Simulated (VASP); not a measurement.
Input of a VASP 6.6.1 run:

File INCAR:

```
SYSTEM = Ag
PREC = Accurate
ENCUT = 520
EDIFF = 1E-6
ISMEAR = 0
SIGMA = 0.05
LREAL = .FALSE.
LASPH = .TRUE.
NELM = 100
ALGO = Fast
ISIF = 2
LWAVE = .FALSE.
LCHARG = .TRUE.
GGA = PE
LELF = .TRUE.
LVHAR = .TRUE.
NBANDS = 60
```

The input KPOINTS:

```
regular mesh
0
G
  1 1 13
  0 0 0
```

Contents of POSCAR:

```
Ag
1.0
   13.1000000000      0.0000000000      0.0000000000
    0.0000000000     13.4000000000      0.0000000000
    0.0000000000      0.0000000000      4.1471786766
Ag
9
Direct
    0.5000000000      0.5000000000      0.0000000000
    0.5000000000      0.3452545270      0.5000000000
    0.5000000000      0.6547454730      0.5000000000
    0.3417107375      0.5000000000      0.5000000000
    0.6582892625      0.5000000000      0.5000000000
    0.3417107375      0.3452545270      0.0000000000
    0.3417107375      0.6547454730      0.0000000000
    0.6582892625      0.3452545270      0.0000000000
    0.6582892625      0.6547454730      0.0000000000
```

Potentials or basis: VASP PAW PBE potentials, release 64 (Ag).

Run with:

```sh
$ cat potpaw_PBE.64/Ag/POTCAR > POTCAR
$ mpirun -np 1 vasp_std > vasp.out
```

**Question.** Predict the largest force.

**Answer.** 0.500 eV/Å.

**Question.** Estimate the band gap on the k mesh.

**Answer.** Zero (an odd number of electrons rules out a gap without spin polarisation).

Forces on the atoms (eV/Å):
```
Ag   0.000  0.000  0.000
Ag   0.000  0.130  0.000
Ag   0.000 -0.130  0.000
Ag   0.129  0.000  0.000
Ag  -0.129  0.000  0.000
Ag   0.353  0.354  0.000
Ag   0.353 -0.354  0.000
Ag  -0.353  0.354  0.000
Ag  -0.353 -0.354  0.000
```

Cost: the PBE single point behind this (9 atoms in its input) needed 9.2 min on one MPI rank of virtual AMD Turin. The host was shared, so the time is rough.
